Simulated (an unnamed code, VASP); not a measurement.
## One calculation of SiC, two programs

```
CELL_PARAMETERS angstrom
0.00000 2.17805 2.23381
2.17805 0.00000 2.23381
2.17805 2.17805 0.00000
ATOMIC_POSITIONS crystal
Si 0.00000 0.00000 0.00000
C 0.25000 0.25000 0.25000
```

Change from the starting cell: uniaxial_z strain +2.6%.

Alike in both runs: task single point; functional HSE06; k mesh 8 × 8 × 8; no spin polarisation.

|  | VASP | unnamed code |
| --- | --- | --- |
| version | VASP 6.6.1 | unnamed code |
| potentials or method | VASP PAW PBE potentials, release 64 (Si, C) | plane waves, PAW |
| plane-wave cutoff (eV) | 520 | 420 |
| occupations | gaussian, width 0.01 eV | fixed |
| valence electrons in the cell | 8 | 8 |

```tsv
	VASP	unnamed code	unnamed code less VASP
gap on the k mesh at the Fermi level (eV)	2.11	2.10	-0.004
pressure (GPa)	-7.0	-6.7	+0.36
traceless stress, the component that is largest in VASP (GPa)	-4.89	-4.86	+0.029
```

The unnamed code's warnings: stress exchange threshold loose, stress scf threshold loose.
